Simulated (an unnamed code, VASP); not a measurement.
**One calculation of AlAs, two programs**

```
Al As
1.0
     0.00000    2.81439    2.81439
     2.81439    0.00000    2.81439
     2.81439    2.81439    0.00000
Al As
1 1
Cartesian
  0.0000 0.0000 0.0000
  1.4072 1.4072 1.4072
```

Alike in both runs: functional LDA; k mesh 8 × 8 × 8; occupations gaussian, width 0.02 eV; no spin polarisation.

The unnamed code relaxed the structure, and its values are those at the end. VASP's run is a single point on that final structure, the one shown.

|  | VASP | unnamed code |
| --- | --- | --- |
| version | VASP 6.6.1 | unnamed code |
| potentials or method | VASP PAW LDA potentials, release 64 (Al, As), cutoff 500 eV | scalar-relativistic, plane waves, PAW |
| valence electrons in the cell | 8 | 18 |

|  | VASP | unnamed code | unnamed code less VASP |
| --- | --- | --- | --- |
| gap on the k mesh at the Fermi level (eV) | 1.31 | 1.32 | +0.014 |
| least direct gap on the mesh (eV) | 2.02 | 1.98 | -0.034 |
| pressure (GPa) | 0.4 | 0.0 | -0.36 |

LDA's correlation is that of Perdew and Zunger in VASP and of Perdew and Wang (1992) in the unnamed code. VASP's potentials hold 8 valence electrons a cell and the unnamed code's 18, so a difference there can come from the potentials and not from the codes.

Time and hardware:

|  | unnamed code | VASP |
| --- | --- | --- |
| wall time | 3.6 s | not given |
| run on | 2 threads | 1 core |
| processor | AMD EPYC 7R43 (Zen 3) | AMD EPYC 9R45 (Zen 5) |
| launch command | `dft run input.yaml --threads 2 --pin off --max-ram 5120MiB --backend cpu --events-out ev --progress --plain --runs-dir out` | `mpirun -np 1 vasp_std > vasp.out` |

Each time is that of a single run on a shared host, so it is rough. The unnamed code's time covers its whole relaxation, of 4 steps. The unnamed code was a development build. These times show the scale of the cost.
